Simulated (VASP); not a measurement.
# Li (P6_3/mmc) in VASP: relaxation of cell and atoms with PBEsol

Aim: the relaxation of cell and atoms of Li with PBEsol.

All numbers are computed with VASP 6.6.1; they aren't measurements. Logs are shortened: lines on timing, memory, paths and dates and some standing lists are left out, and cuts for length are marked.

### Step 1. The cell of the first run

The structure is hexagonal, space group P6_3/mmc (No. 194). Conventional cell: a = 3.111 Å, b = 3.111 Å, c = 5.093 Å, α = 90.00°, β = 90.00°, γ = 120.00°. Within 4.1 Å of Li (site symmetry -6m2) lie 12 Li at 3.11 to 3.12 Å.

This isn't the form of Li at room conditions, which is bcc.

### Step 2. Relaxation of cell and atoms, PBEsol

Contents of INCAR:

```
PREC     = Accurate       # precision mode
ENCUT    = 750            # plane-wave cutoff, eV
EDIFF    = 1E-7           # SCF threshold, eV
ISMEAR   = 0              # smearing method
SIGMA    = 0.1            # smearing width, eV
LREAL    = False          # projectors in reciprocal space
LASPH    = True           # aspherical terms in the spheres
NELM     = 120            # most SCF steps
ALGO     = Normal         # electronic algorithm
ISIF     = 3              # what is computed and relaxed
LWAVE    = False          # write WAVECAR
LCHARG   = False          # write CHGCAR
GGA      = PS             # functional
IBRION   = 2              # ionic algorithm
NSW      = 80             # ionic steps
EDIFFG   = -0.03          # ionic threshold
GGA_COMPAT= False        
NELMIN   = 4
```

Contents of KPOINTS:

```
regular mesh
0
Gamma
  6 6 4
```

Contents of POSCAR:

```
Li
1.0
    3.1110000000      0.0000000000      0.0000000000
   -1.5555000000      2.6942050312      0.0000000000
    0.0000000000      0.0000000000      5.0930000000
Li
2
Direct
    0.3333333333      0.6666666667      0.2500000000
    0.6666666667      0.3333333333      0.7500000000
```

Potentials or basis: VASP PAW PBE potentials, release 64 (Li_sv).

Command:

```bash
$ cat potpaw_PBE.64/Li_sv/POTCAR > POTCAR
$ mpirun -np 1 vasp_std > vasp.out
```

OUTCAR:

```text
PREC = Accurate
   ENCUT = 750
   EDIFF = 1E-7
   ISMEAR = 0
   LREAL = False
   LASPH = True
   NELM = 120
   ISIF = 3
   GGA = PS
   IBRION = 2
   NSW = 80
   EDIFFG = -0.03
   NELMIN = 4

 ion  position               nearest neighbor table
   1  0.333  0.667  0.250-
   2  0.667  0.333  0.750-

  LATTYP: Found a hexagonal cell.
 ALAT       =     3.1110000000
 C/A-ratio  =     1.6370941819

  Lattice vectors:

 A1 = (   3.1110000000,   0.0000000000,   0.0000000000)
 A2 = (  -1.5555000000,   2.6942050312,   0.0000000000)
 A3 = (   0.0000000000,   0.0000000000,   5.0930000000)

Analysis of symmetry for initial positions (statically):
=====================================================================
 Subroutine PRICEL returns:
 Original cell was already a primitive cell.

 Routine SETGRP: Setting up the symmetry group for a
 hexagonal supercell.

 Subroutine GETGRP returns: Found 24 space group operations
 (whereof 12 operations were pure point group operations)
 out of a pool of 24 trial point group operations.

The static configuration has the point symmetry D_3d.
 The point group associated with its full space group is D_6h.

Analysis of symmetry for dynamics (positions and initial velocities):
=====================================================================
 Subroutine PRICEL returns:
 Original cell was already a primitive cell.

 Routine SETGRP: Setting up the symmetry group for a
 hexagonal supercell.

 Subroutine GETGRP returns: Found 24 space group operations
 (whereof 12 operations were pure point group operations)
 out of a pool of 24 trial point group operations.

The dynamic configuration has the point symmetry D_3d.
 The point group associated with its full space group is D_6h.

 Subroutine INISYM returns: Found 24 space group operations
 (whereof 12 operations are pure point group operations),
 and found     1 'primitive' translations

----------------------------------------------------------------------------------------

                                     Primitive cell

  volume of cell :      42.6879

  direct lattice vectors                    reciprocal lattice vectors
     3.111000000  0.000000000  0.000000000     0.321440051  0.185583500  0.000000000
    -1.555500000  2.694205031  0.000000000     0.000000000  0.371167000  0.000000000
     0.000000000  0.000000000  5.093000000     0.000000000  0.000000000  0.196347929

  length of vectors
     3.111000000  3.111000000  5.093000000     0.371167000  0.371167000  0.196347929

  position of ions in fractional coordinates (direct lattice)
     0.333333333  0.666666667  0.250000000
     0.666666667  0.333333333  0.750000000

  ion indices of the primitive-cell ions
   primitive index   ion index
                 1           1
                 2           2

----------------------------------------------------------------------------------------

 KPOINTS: regular mesh

Automatic generation of k-mesh.
 Grid dimensions read from file:
 generate k-points for:    6    6    4

 Generating k-lattice:

  Cartesian coordinates                     Fractional coordinates (reciprocal lattice)
     0.053573342  0.030930583  0.000000000     0.166666667  0.000000000  0.000000000
     0.000000000  0.061861167  0.000000000     0.000000000  0.166666667  0.000000000
     0.000000000  0.000000000  0.049086982     0.000000000  0.000000000  0.250000000

  Length of vectors
     0.061861167  0.061861167  0.049086982

  Shift w.r.t. Gamma in fractional coordinates (k-lattice)
     0.000000000  0.000000000  0.000000000

 Subroutine IBZKPT returns following result:
 ===========================================

 Found     21 irreducible k-points:

 Following reciprocal coordinates:
            Coordinates               Weight
  0.000000  0.000000  0.000000      1.000000
  0.166667  0.000000  0.000000      6.000000
  0.333333 -0.000000  0.000000      6.000000
  0.500000 -0.000000  0.000000      3.000000
  0.166667  0.166667  0.000000      6.000000
  0.333333  0.166667  0.000000     12.000000
[... 13 lines left out ...]
  0.333333  0.166667  0.500000     12.000000
  0.333333  0.333333  0.500000      2.000000
   k-points           NKPTS =     21   k-points in BZ     NKDIM =     21   number of bands    NBANDS=      7
   number of dos      NEDOS =    301   number of ions     NIONS =      2
   total plane-waves  NPLWV =  37632
   dimension x,y,z NGX =    28 NGY =   28 NGZ =   48
   dimension x,y,z NGXF=    56 NGYF=   56 NGZF=   96
   ions per type =               2
   NGX,Y,Z   is equivalent  to a cutoff of  14.96, 14.96, 15.67 a.u.
   NGXF,Y,Z  is equivalent  to a cutoff of  29.93, 29.93, 31.34 a.u.
 SYSTEM =  unknown system
   PREC   = accura    normal or accurate (medium, high low for compatibility)
   ISTART =      0    job   : 0-new  1-cont  2-samecut
   ICHARG =      2    charge: 1-file 2-atom 10-const
   ISPIN  =      1    spin polarized calculation?
   LNONCOLLINEAR =      F non collinear calculations
   LSORBIT =      F    spin-orbit coupling
   LASPH  =      T    aspherical Exc in radial PAW
   ENCUT  =  750.0 eV  55.12 Ry    7.42 a.u.   6.95  6.95 11.37*2*pi/ulx,y,z
   NELM   =    120;   NELMIN=  4; NELMDL= -5     # of ELM steps
   EDIFF  = 0.1E-06   stopping-criterion for ELM
   LREAL  =      F    real-space projection
   EDIFFG = -.3E-01   stopping-criterion for IOM
   NSW    =     80    number of steps for IOM
   IBRION =      2    ionic relax: 0-MD 1-quasi-New 2-CG
   NFREE  =      1    steps in history (QN), initial steepest desc. (CG)
   ISIF   =      3    stress and relaxation
   ISYM   =      2    0-nonsym 1-usesym 2-fastsym
   POTIM  = 0.5000    time-step for ionic-motion
   TEBEG  =    0.0;   TEEND  =   0.0 temperature during run
   PSTRESS=    0.0 pullay stress
   NELECT =       6.0000    total number of electrons
   NUPDOWN=      -1.0000    fix difference up-down
   EMIN   =  10.00;   EMAX   =-10.00  energy-range for DOS
   EFERMI =   0.00;   METHOD = LEGACY
   ISMEAR =     0;   SIGMA  =   0.10  broadening in eV -4-tet -1-fermi 0-gaus
   EFERMI_NEDOS =   21; number of points for ismear=-14 and -15
   IALGO  =     38    algorithm
   IMIX   =      4    mixing-type and parameters
     AMIX     =   0.40;   BMIX     =  1.00
     AMIX_MAG =   1.60;   BMIX_MAG =  1.00
  volume/ion in A,a.u.               =      21.34       144.04
  Fermi-wavevector in a.u.,A,eV,Ry     =   0.851185  1.608506  9.857630  0.724515
  Thomas-Fermi vector in A             =   1.967278
   LORBIT       =      0    0 simple, 1 ext, 2 COOP (PROOUT), +10 PAW based schemes
   GGA     = PS    functional components
   LHFCALC =     F    Hartree Fock is set to
   AEXX    =    0.0000 exact exchange contribution
   IVDW    =     0    specifies the selected vdW correction
   LEPSILON=     F    determine dielectric tensor
   LRPA    =     F    only Hartree local field effects (RPA)
 conjugate gradient relaxation of ions
 non-spin polarized calculation
 Gauss-broadening in eV      SIGMA  =   0.10
  energy-cutoff  :      750.00
  volume of cell :       42.69
 maximum number of plane-waves:      2012
 NGX is ok and might be reduce to    28

--------------------------------------- Ionic step        1  -------------------------------------------

 number of electron       6.0000007 magnetization

 Free energy of the ion-electron system (eV)
  ---------------------------------------------------
  ext. energy  EPLUGINS =         0.00000000
  ---------------------------------------------------
  free energy    TOTEN  =        -3.93193023 eV

  energy without entropy =       -3.92743273  energy(sigma->0) =       -3.92968148

------------------------ aborting loop because EDIFF is reached ----------------------------------------

  FORCE on cell =-STRESS in cart. coord.  units (eV):
  Direction    XX          YY          ZZ          XY          YZ          ZX
  --------------------------------------------------------------------------------------
  -------------------------------------------------------------------------------------
  Total       -0.0713573     -0.0713573     -0.4653781      0.0000000     -0.0000000      0.0000000
  in kB       -2.6782110     -2.6782110    -17.4667529      0.0000000     -0.0000000      0.0000000
  external PRESSURE =      -7.6077250 kB  Pullay stress =       0.0000000 kB

 VOLUME and BASIS-vectors are now :
 -----------------------------------------------------------------------------
  energy-cutoff  :      750.00
  volume of cell :       42.69
      direct lattice vectors                 reciprocal lattice vectors
     3.111000000  0.000000000  0.000000000     0.321440051  0.185583500  0.000000000
    -1.555500000  2.694205031  0.000000000     0.000000000  0.371167000  0.000000000
     0.000000000  0.000000000  5.093000000     0.000000000  0.000000000  0.196347929
[... 73 lines left out ...]
 POSITION                                       TOTAL-FORCE (eV/Angst)
 -----------------------------------------------------------------------------------
     -0.00000      1.78650      1.22869         0.000000     -0.000000      0.000000
      1.54715      0.89325      3.68606        -0.000000      0.000000      0.000000
 -----------------------------------------------------------------------------------
    total drift:                               -0.000000      0.000000     -0.000000

  FREE ENERGIE OF THE ION-ELECTRON SYSTEM (eV)
  ---------------------------------------------------
  free  energy   TOTEN  =        -3.9422020949 eV

  energy  without entropy=       -3.9373429088  energy(sigma->0) =       -3.93977250

--------------------------------------- Ionic step        4  -------------------------------------------

 number of electron       6.0000001 magnetization

 Free energy of the ion-electron system (eV)
  ---------------------------------------------------
  ext. energy  EPLUGINS =         0.00000000
  ---------------------------------------------------
  free energy    TOTEN  =        -3.94249940 eV

  energy without entropy =       -3.93752327  energy(sigma->0) =       -3.94001133

 E-fermi :   0.4588     XC(G=0):  -7.0286

 val. band max:        0.3641630354   @ k =   0.3333   0.1667   0.2500
 cond. band min:       0.4784174403   @ k =   0.5000  -0.0000   0.0000
 fundamental gap:      0.1142544050
 Fermi energy:         0.4587529812

 k-point     1 :       0.0000    0.0000    0.0000
  band No.  band energies     occupation
      1     -45.2591      2.00000
      2     -45.2371      2.00000
      3      -2.9347      2.00000
      4       0.8118      0.00000
      5       3.8448      0.00000
      6      12.7405      0.00000
      7      12.7405      0.00000

 k-point     2 :       0.1667    0.0000    0.0000
  band No.  band energies     occupation
      1     -45.2550      2.00000
      2     -45.2356      2.00000
      3      -2.5016      2.00000
      4       1.3822      0.00000
      5       3.9672      0.00000
      6       9.6191      0.00000
      7      10.9146      0.00000
[... 210 lines left out ...]
 POSITION                                       TOTAL-FORCE (eV/Angst)
 -----------------------------------------------------------------------------------
     -0.00000      1.78453      1.21957        -0.000000      0.000000      0.000000
      1.54545      0.89226      3.65872         0.000000     -0.000000      0.000000
 -----------------------------------------------------------------------------------
    total drift:                               -0.000000      0.000000     -0.000000

  FREE ENERGIE OF THE ION-ELECTRON SYSTEM (eV)
  ---------------------------------------------------
  free  energy   TOTEN  =        -3.9424994035 eV

  energy  without entropy=       -3.9375232663  energy(sigma->0) =       -3.94001133

 reached required accuracy - stopping structural energy minimisation
```

Wall time 25 s (1 thread of Intel Xeon (Emerald Rapids), shared host); peak memory 0.18 GiB.

Results:

```
Free energy                           : -3.9425 eV
Relaxed volume                        : 20.18 Å³/atom
Relaxed cell                          : a = 3.091 Å, b = 3.091 Å, c = 4.878 Å, α = 90.00°, β = 90.00°, γ = 120.00°
Space group after relaxing (to 0.1 Å) : P6_3/mmc (No. 194)
Energy gained by relaxing             : 5.3 meV/atom
Ionic steps                           : 4
Pressure after relaxing               : 0.0 GPa
Band gap on the k mesh                : zero (bands 3 and 4 overlap by 4.47 eV)
```

Step by step:
```csv
step,energy change (eV),largest force (eV/Å),pressure (GPa),volume (Å³)
1,0.0000,0.0000,-0.76,42.69
2,-0.0048,0.0000,-0.59,42.06
3,-0.0103,0.0000,-0.18,40.75
4,-0.0106,0.0000,-0.04,40.36
```

Final structure:
```cif
data_structure
_symmetry_space_group_name_H-M 'P 1'
_symmetry_Int_Tables_number 1
_cell_length_a 3.0909
_cell_length_b 3.0909
_cell_length_c 4.8783
_cell_angle_alpha 90.000
_cell_angle_beta 90.000
_cell_angle_gamma 120.000
_cell_volume 40.36
loop_
_atom_site_label
_atom_site_type_symbol
_atom_site_fract_x
_atom_site_fract_y
_atom_site_fract_z
_atom_site_occupancy
Li1 Li 0.33333 0.66667 0.25000 1
Li2 Li 0.66667 0.33333 0.75000 1
```

Caveat: the k points lie up to 0.39 Å⁻¹ apart in the final cell, too coarse for converged energies and pressures of a metal; the PAW data sets were made with another functional, which shifts forces and pressure a little.

The gap in the log of VASP goes by the Fermi energy; the results here count the filled bands.